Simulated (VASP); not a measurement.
**CoSn: single point with PBEsol**

Crystal: CoSn.

```
CELL_PARAMETERS angstrom
5.21921 0.00000 0.00000
-2.60961 4.51997 0.00000
0.00000 0.00000 4.16735
ATOMIC_POSITIONS crystal
Co 0.00000 0.50000 0.00000
Co 0.50000 0.50000 0.00000
Co 0.50000 0.00000 0.00000
Sn 0.66667 0.33333 0.50000
Sn 0.33333 0.66667 0.50000
Sn 0.00000 0.00000 0.00000
```

| Quantity | Value |
| --- | --- |
| Program | VASP 6.6.1 |
| Task | single point |
| Functional | PBEsol |
| Potentials or basis | VASP PAW PBE potentials, release 64 (Co, Sn_d) |
| Cutoff | 600 eV |
| k mesh | 9 × 9 × 8 |
| Occupations | gaussian, width 0.1 eV |
| Spin | no spin polarisation |

```yaml
Pressure: 0.0 GPa
Band_gap_on_the_k_mesh: zero (an odd number of electrons rules out a gap without spin polarisation)
```

Levels at points of the mesh, in eV from the Fermi level:
| k point | band 32 | band 33 | band 34 | band 35 | band 36 | band 37 |
| --- | --- | --- | --- | --- | --- | --- |
| (0.00, 0.00, 0.00) | -0.43 | -0.40 | -0.40 | 0.54 | 0.70 | 1.44 |
| (0.00, 0.00, 0.50) | -0.50 | -0.49 | -0.49 | -0.38 | -0.38 | -0.17 |

Wall time 8.3 min on 1 thread of Oxide Virtual Turin-like Processor, on a shared host, peak memory 0.37 GiB.

Caveat: the PAW data sets were made with another functional, which shifts forces and pressure a little; spin-orbit coupling is left out, which moves the levels of the heavy elements; the run has no spin polarisation. Spin polarisation is off, so any magnetic state and its effect on volume and gap are missing.
